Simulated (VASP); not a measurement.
# InSe (P-1) in VASP: single point with PBE

Aim: the single point of InSe with PBE.

Everything below comes from runs of VASP 6.6.1. Logs are shortened: lines on timing, memory, paths and dates and some standing lists are left out, and cuts for length are marked.

### Step 1. The cell of the first run

The typed cell holds 4 atoms: a = 6.179 Å, b = 6.257 Å, c = 4.580 Å, α = 107.81°, β = 108.52°, γ = 38.60°.

### Step 2. Single point, PBE (equal xy, yz and zx shear strains of +2 %)

Input file INCAR:

```
SYSTEM = InSe
PREC = Accurate
ENCUT = 520
EDIFF = 1E-7
ISMEAR = -1
SIGMA = 0.02
LREAL = .False.
LASPH = .True.
NELM = 100
ALGO = Normal
ISIF = 2
LWAVE = .False.
LCHARG = .False.
GGA = PE
NBANDS = 27
```

Input file KPOINTS:

```
Automatic mesh
0
Gamma
  7 7 6
  0 0 0
```

Input file POSCAR:

```
InSe
1.0
    5.8473526766     -1.9963209732      0.0381290268
    5.8884526766      2.1136790268      0.0792290268
   -1.5561791321      0.0272424071      4.3076622494
In Se
2 2
Direct
    0.8840000000      0.8840000000      0.0050000000
    0.1160000000      0.1160000000      0.9950000000
    0.6600000000      0.6600000000      0.6420000000
    0.3400000000      0.3400000000      0.3580000000
```

Potentials or basis: VASP PAW PBE potentials, release 64 (In_d, Se).

Started as:

```bash
$ cat potpaw_PBE.64/In_d/POTCAR potpaw_PBE.64/Se/POTCAR > POTCAR
$ mpirun -np 1 vasp_std > vasp.out
```

OUTCAR:

```text
SYSTEM = InSe
   PREC = Accurate
   ENCUT = 520
   EDIFF = 1E-7
   ISMEAR = -1
   LREAL = .False.
   LASPH = .True.
   NELM = 100
   ISIF = 2
   GGA = PE

 ion  position               nearest neighbor table
   1  0.884  0.884  0.005-   3 2.61   2 2.74   4 2.76   4 2.77   2 3.71   2 3.78
   2  0.116  0.116  0.995-   4 2.61   1 2.74   3 2.76   3 2.77   1 3.71   1 3.78
   3  0.660  0.660  0.642-   1 2.61   2 2.76   2 2.77
   4  0.340  0.340  0.358-   2 2.61   1 2.76   1 2.77

  LATTYP: Found a triclinic cell.
 ALAT       =     8.4261340364
 B/A-ratio  =     0.4878169469
 C/A-ratio  =     0.5435727928
 COS(alpha) =     0.0119539666
 COS(beta)  =     0.2387633234
 COS(gamma) =     0.7177293160

  Lattice vectors:

 A1 = (   5.8062526766,  -6.1063209732,  -0.0029709732)
 A2 = (  -0.0411000000,  -4.1100000000,  -0.0411000000)
 A3 = (   1.5561791321,  -0.0272424071,  -4.3076622494)

Analysis of symmetry for initial positions (statically):
=====================================================================
 Subroutine PRICEL returns:
 Original cell was already a primitive cell.

 Routine SETGRP: Setting up the symmetry group for a
 triclinic supercell.

 Subroutine GETGRP returns: Found  2 space group operations
 (whereof  2 operations were pure point group operations)
 out of a pool of  2 trial point group operations.

The static configuration has the point symmetry S_2 .

Analysis of symmetry for dynamics (positions and initial velocities):
=====================================================================
 Subroutine PRICEL returns:
 Original cell was already a primitive cell.

 Routine SETGRP: Setting up the symmetry group for a
 triclinic supercell.

 Subroutine GETGRP returns: Found  2 space group operations
 (whereof  2 operations were pure point group operations)
 out of a pool of  2 trial point group operations.

The dynamic configuration has the point symmetry S_2 .

 Subroutine INISYM returns: Found  2 space group operations
 (whereof  2 operations are pure point group operations),
 and found     1 'primitive' translations

----------------------------------------------------------------------------------------

                                     Primitive cell

  volume of cell :     104.2429

  direct lattice vectors                    reciprocal lattice vectors
     5.847352677 -1.996320973  0.038129027     0.087323525 -0.244513165  0.033092700
     5.888452677  2.113679027  0.079229027     0.082504571  0.242201219  0.028273746
    -1.556179132  0.027242407  4.307662249    -0.002290411 -0.002290411  0.231331532

  length of vectors
     6.178857870  6.256819575  4.580217210     0.261738825  0.257425406  0.231354208

  position of ions in fractional coordinates (direct lattice)
     0.884000000  0.884000000  0.005000000
     0.116000000  0.116000000  0.995000000
     0.660000000  0.660000000  0.642000000
     0.340000000  0.340000000  0.358000000

  ion indices of the primitive-cell ions
   primitive index   ion index
                 1           1
                 2           2
                 3           3
                 4           4

----------------------------------------------------------------------------------------

 KPOINTS: Automatic mesh

Automatic generation of k-mesh.
 Grid dimensions read from file:
 generate k-points for:    7    7    6

 Generating k-lattice:

  Cartesian coordinates                     Fractional coordinates (reciprocal lattice)
     0.012474789 -0.034930452  0.004727529     0.142857143 -0.000000000  0.000000000
     0.011786367  0.034600174  0.004039107    -0.000000000  0.142857143 -0.000000000
    -0.000381735 -0.000381735  0.038555255    -0.000000000  0.000000000  0.166666667

  Length of vectors
     0.037391261  0.036775058  0.038559035

  Shift w.r.t. Gamma in fractional coordinates (k-lattice)
     0.000000000  0.000000000  0.000000000

 Subroutine IBZKPT returns following result:
 ===========================================

 Found    148 irreducible k-points:

 Following reciprocal coordinates:
            Coordinates               Weight
  0.000000  0.000000  0.000000      1.000000
  0.142857 -0.000000  0.000000      2.000000
  0.285714 -0.000000  0.000000      2.000000
  0.428571  0.000000  0.000000      2.000000
  0.000000  0.142857  0.000000      2.000000
  0.142857  0.142857  0.000000      2.000000
[... 16 lines left out ...]
 -0.428571  0.428571  0.000000      2.000000
 -0.285714  0.428571  0.000000      2.000000
 [... further k-points ...]
   k-points           NKPTS =    148   k-points in BZ     NKDIM =    148   number of bands    NBANDS=     27
   number of dos      NEDOS =    301   number of ions     NIONS =      4
   total plane-waves  NPLWV =  82944
   dimension x,y,z NGX =    48 NGY =   48 NGZ =   36
   dimension x,y,z NGXF=    96 NGYF=   96 NGZF=   72
   ions per type =               2   2
   NGX,Y,Z   is equivalent  to a cutoff of  12.91, 12.75, 13.07 a.u.
   NGXF,Y,Z  is equivalent  to a cutoff of  25.83, 25.51, 26.13 a.u.
 SYSTEM =  InSe
   PREC   = accura    normal or accurate (medium, high low for compatibility)
   ISTART =      0    job   : 0-new  1-cont  2-samecut
   ICHARG =      2    charge: 1-file 2-atom 10-const
   ISPIN  =      1    spin polarized calculation?
   LNONCOLLINEAR =      F non collinear calculations
   LSORBIT =      F    spin-orbit coupling
   LASPH  =      T    aspherical Exc in radial PAW
   ENCUT  =  520.0 eV  38.22 Ry    6.18 a.u.  11.49 11.63  8.52*2*pi/ulx,y,z
   NELM   =    100;   NELMIN=  2; NELMDL= -5     # of ELM steps
   EDIFF  = 0.1E-06   stopping-criterion for ELM
   LREAL  =      F    real-space projection
   EDIFFG = 0.1E-05   stopping-criterion for IOM
   NSW    =      0    number of steps for IOM
   IBRION =     -1    ionic relax: 0-MD 1-quasi-New 2-CG
   NFREE  =      0    steps in history (QN), initial steepest desc. (CG)
   ISIF   =      2    stress and relaxation
   ISYM   =      2    0-nonsym 1-usesym 2-fastsym
   POTIM  = 0.5000    time-step for ionic-motion
   TEBEG  =    0.0;   TEEND  =   0.0 temperature during run
   PSTRESS=    0.0 pullay stress
   NELECT =      38.0000    total number of electrons
   NUPDOWN=      -1.0000    fix difference up-down
   EMIN   =  10.00;   EMAX   =-10.00  energy-range for DOS
   EFERMI =   0.00;   METHOD = LEGACY
   ISMEAR =    -1;   SIGMA  =   0.02  broadening in eV -4-tet -1-fermi 0-gaus
   EFERMI_NEDOS =   21; number of points for ismear=-14 and -15
   IALGO  =     38    algorithm
   IMIX   =      4    mixing-type and parameters
     AMIX     =   0.40;   BMIX     =  1.00
     AMIX_MAG =   1.60;   BMIX_MAG =  1.00
  volume/ion in A,a.u.               =      26.06       175.87
  Fermi-wavevector in a.u.,A,eV,Ry     =   1.169465  2.209968 18.607984  1.367648
  Thomas-Fermi vector in A             =   2.305937
   LORBIT       =      0    0 simple, 1 ext, 2 COOP (PROOUT), +10 PAW based schemes
   GGA     = PE    functional components
   LHFCALC =     F    Hartree Fock is set to
   AEXX    =    0.0000 exact exchange contribution
   IVDW    =     0    specifies the selected vdW correction
   LEPSILON=     F    determine dielectric tensor
   LRPA    =     F    only Hartree local field effects (RPA)
 non-spin polarized calculation
  energy-cutoff  :      520.00
  volume of cell :      104.24
 maximum number of plane-waves:      2836
 NGX is ok and might be reduce to    48

 number of electron      38.0000001 magnetization

 Free energy of the ion-electron system (eV)
  ---------------------------------------------------
  ext. energy  EPLUGINS =         0.00000000
  ---------------------------------------------------
  free energy    TOTEN  =       -13.90818371 eV

  energy without entropy =      -13.90818371  energy(sigma->0) =      -13.90818371

 E-fermi :   5.3576     XC(G=0):  -9.5833

 val. band max:        4.9584448920   @ k =  -0.2857  -0.2857   0.3333
 cond. band min:       5.8110771472   @ k =   0.4286   0.4286   0.0000
 fundamental gap:      0.8526322552
 Fermi energy:         5.3575838804

 k-point     1 :       0.0000    0.0000    0.0000
  band No.  band energies     occupation
      1      -9.7511      2.00000
      2      -9.7249      2.00000
      3      -9.4331      2.00000
      4      -9.4132      2.00000
      5      -9.3770      2.00000
      6      -9.3745      2.00000
[... 19 lines left out ...]
     26      11.9944      0.00000
     27      13.5327      0.00000

 k-point     2 :       0.1429   -0.0000    0.0000
  band No.  band energies     occupation
      1      -9.7596      2.00000
      2      -9.7074      2.00000
      3      -9.4708      2.00000
      4      -9.4083      2.00000
      5      -9.3932      2.00000
      6      -9.3640      2.00000
[... 19 lines left out ...]
     26      12.0049      0.00000
     27      13.3964      0.00000

 k-point     3 :       0.2857   -0.0000    0.0000
  band No.  band energies     occupation
      1      -9.7656      2.00000
      2      -9.6899      2.00000
      3      -9.5174      2.00000
      4      -9.4403      2.00000
      5      -9.3859      2.00000
      6      -9.3754      2.00000
[... 19 lines left out ...]
     26      12.3200      0.00000
     27      12.9433      0.00000

 k-point     4 :       0.4286    0.0000    0.0000
  band No.  band energies     occupation
      1      -9.7667      2.00000
      2      -9.6928      2.00000
      3      -9.5152      2.00000
      4      -9.4832      2.00000
      5      -9.3844      2.00000
      6      -9.3739      2.00000
[... 19 lines left out ...]
     26      12.3228      0.00000
     27      13.3134      0.00000
[... 516 lines left out ...]
      4      -9.4456      2.00000
      5      -9.3894      2.00000
      6      -9.3654      2.00000
[... 19 lines left out ...]
     26      11.7557      0.00000
     27      12.3511      0.00000

 k-point    23 :      -0.4286    0.4286    0.0000
  band No.  band energies     occupation
      1      -9.8254      2.00000
      2      -9.5268      2.00000
      3      -9.5236      2.00000
      4      -9.4537      2.00000
      5      -9.4072      2.00000
      6      -9.3555      2.00000
[... 19 lines left out ...]
     26      11.3905      0.00000
     27      11.6117      0.00000

 k-point    24 :      -0.2857    0.4286    0.0000
  band No.  band energies     occupation
      1      -9.8106      2.00000
      2      -9.5853      2.00000
      3      -9.5232      2.00000
      4      -9.4584      2.00000
      5      -9.4171      2.00000
      6      -9.3607      2.00000
[... 19 lines left out ...]
     26      11.3765      0.00000
     27      11.5002      0.00000

 [... further k-points ...]

------------------------ aborting loop because EDIFF is reached ----------------------------------------

  FORCE on cell =-STRESS in cart. coord.  units (eV):
  Direction    XX          YY          ZZ          XY          YZ          ZX
  --------------------------------------------------------------------------------------
  -------------------------------------------------------------------------------------
  Total        3.2015512      1.0680574      1.1932353     -0.1877318     -0.2559425      0.8588636
  in kB       49.2067376     16.4156738     18.3396154     -2.8853736     -3.9337484     13.2004378
  external PRESSURE =      27.9873423 kB  Pullay stress =       0.0000000 kB

 VOLUME and BASIS-vectors are now :
 -----------------------------------------------------------------------------
  energy-cutoff  :      520.00
  volume of cell :      104.24
      direct lattice vectors                 reciprocal lattice vectors
     5.847352677 -1.996320973  0.038129027     0.087323525 -0.244513165  0.033092700
     5.888452677  2.113679027  0.079229027     0.082504571  0.242201219  0.028273746
    -1.556179132  0.027242407  4.307662249    -0.002290411 -0.002290411  0.231331532

 POSITION                                       TOTAL-FORCE (eV/Angst)
 -----------------------------------------------------------------------------------
     10.36667      0.10388      0.12528        -0.198699      0.024453      0.425872
     -0.18704      0.04072      4.29974         0.198699     -0.024453     -0.425872
      6.74656      0.09495      2.84298        -0.615590      0.084167     -0.075253
      3.43306      0.04965      1.58204         0.615590     -0.084167      0.075253
 -----------------------------------------------------------------------------------
    total drift:                               -0.000000     -0.000000      0.000000

  FREE ENERGIE OF THE ION-ELECTRON SYSTEM (eV)
  ---------------------------------------------------
  free  energy   TOTEN  =       -13.9081837093 eV

  energy  without entropy=      -13.9081837092  energy(sigma->0) =      -13.90818371
```

Wall time 6.8 min (1 thread of Intel Xeon Platinum 8124M at 3.00GHz (Skylake/Cascade Lake), shared host); peak memory 0.53 GiB.

What came out:

- Free energy: -13.9082 eV
- Pressure: 2.8 GPa
- Largest force: 0.626 eV/Å
- Band gap on the k mesh: 0.85 eV (least direct gap 1.27 eV)

Forces on the atoms (eV/Å):
```
In  -0.199  0.024  0.426
In   0.199 -0.024 -0.426
Se  -0.616  0.084 -0.075
Se   0.616 -0.084  0.075
```

Caveat: the cell differs from its parent crystal (equal xy, yz and zx shear strains of +2 %); spin-orbit coupling is left out, which moves the levels of the heavy elements. A k mesh can miss the band edges.
